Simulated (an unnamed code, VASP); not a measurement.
One calculation of MgNi3Te4, two programs

```
Mg Ni Te
1.0
     4.10152    0.00000    0.00000
    -2.05076    3.55202    0.00000
     0.00000    0.00000   11.23476
Mg Ni Te
1 3 4
Direct
  0.00000 0.00000 0.00000
  0.00000 0.00000 0.50000
  0.00000 0.00000 0.26184
  0.00000 0.00000 0.73816
  0.33333 0.66667 0.15632
  0.33333 0.66667 0.61132
  0.66667 0.33333 0.38868
  0.66667 0.33333 0.84369
```

Alike in both runs: task single point; functional PBE; k mesh 6 × 6 × 2; occupations gaussian, width 0.2 eV; no spin polarisation.

```csv
,VASP,unnamed code
version,VASP 6.6.1,unnamed code
potentials or method,"VASP PAW PBE potentials, release 64 (Mg, Ni, Te)","scalar-relativistic, plane waves, PAW"
plane-wave cutoff (eV),600,420
valence electrons in the cell,56,128
```

|  | VASP | unnamed code | unnamed code less VASP |
| --- | --- | --- | --- |
| gap on the k mesh at the Fermi level (eV) | none | none | - |
| pressure (GPa) | 0.1 | 0.1 | +0.05 |
| traceless stress, the component that is largest in VASP (GPa) | -0.08 | -0.09 | -0.003 |
| rms of the force components (eV/Å) | 0.027 | 0.026 | -0.0005 |

Atom by atom the forces differ by 0.002 eV/Å (rms over components). A gap of «none» marks a metal or a gap that the smearing closes. VASP's potentials hold 56 valence electrons a cell and the unnamed code's 128, so a difference there can come from the potentials and not from the codes.

Neither program's run includes spin-orbit coupling.

Time and hardware:

- unnamed code: 3 s of wall time on 4 threads of an Arm Neoverse V2, started by `dft run input.yaml --threads 4 --pin off --max-ram 8192MiB --backend cpu --events-out ev --progress --plain --runs-dir out`.

Each time is that of a single run on a shared host, so it is rough. A time includes anything else that the run computed. The unnamed code was a development build.
